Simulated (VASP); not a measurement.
## Ir: single point with PBE

Crystal: Ir.

```
Ir
1.0
     2.73433    0.00000    0.00000
    -1.36716    2.36800    0.00000
     0.00000    0.00000    4.43096
Ir
2
Cartesian
  0.0000 1.5787 1.1077
  1.3672 0.7893 3.3232
```

This isn't the form of Ir at room conditions, which is fcc.

```
Program                : VASP 6.6.1
Task                   : single point
Functional             : PBE
Potentials or basis    : VASP PAW PBE potentials, release 64 (Ir)
Cutoff                 : 500 eV
k mesh                 : 16 × 16 × 9
Occupations            : fermi-dirac, width 0.1 eV
Spin                   : no spin polarisation
Dipole correction      : no
Further INCAR settings : ALGO = Normal; EDIFF = 1e-06; NBANDS = 16
```

The pressure is 6.3 GPa and the band gap on the k mesh is zero (bands 9 and 10 overlap by 3.21 eV).

Levels at points of the mesh, in eV from the Fermi level:
```
           k point  band 5  band 6  band 7  band 8  band 9  band 10  band 11  band 12  band 13  band 14
(0.00, 0.00, 0.00)   -3.78   -3.13   -3.13   -2.35   -2.35    -0.79     0.26     0.26     6.96    14.25
(0.50, 0.00, 0.00)   -3.51   -3.41   -2.94    0.69    0.95     1.10     2.90     4.35     8.18    10.21
```

Wall time 32 s on 1 thread of Intel Xeon 8481C, with other jobs on the host, peak memory 0.18 GiB.

Caveat: the cell stands under pressure; spin-orbit coupling is left out, which moves the levels of the heavy elements.
